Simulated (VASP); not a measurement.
Li7F8 (a cell with a defect), 15 atoms in the cell. The cell holds a defect, 15 atoms: a = 5.815 Å, b = 5.815 Å, c = 6.249 Å, α = 105.59°, β = 105.59°, γ = 114.99°. 

- Program: VASP 6.6.1
- Task: single point
- Functional: PBE
- Potentials or basis: VASP PAW PBE potentials, release 64 (Li_sv, F)
- Cutoff: 520 eV
- k mesh: 4 × 4 × 4
- Occupations: gaussian, width 0.05 eV
- Spin: no spin polarisation
- Dipole correction: no
- Charge: -1
- Further INCAR settings: LREAL = Auto; ALGO = Normal; EDIFF = 1e-06; NBANDS = 52; NELECT = 78.0

Potentials or basis: VASP PAW PBE potentials, release 64 (Li_sv, F).

Launch:

```sh
$ cat potpaw_PBE.64/Li_sv/POTCAR potpaw_PBE.64/F/POTCAR > POTCAR
$ mpirun -np 1 vasp_std > vasp.out
```

Hardware: 1 thread of Intel(R) Xeon(R) 6975P-C (Granite Rapids), on a shared host.

Q: Estimate the wall time of this run.

A: It took 4 min on 1 thread of Intel(R) Xeon(R) 6975P-C (Granite Rapids), with other jobs on the host, peak memory 0.4 GiB. Counts: scf iterations 14, k points 36.
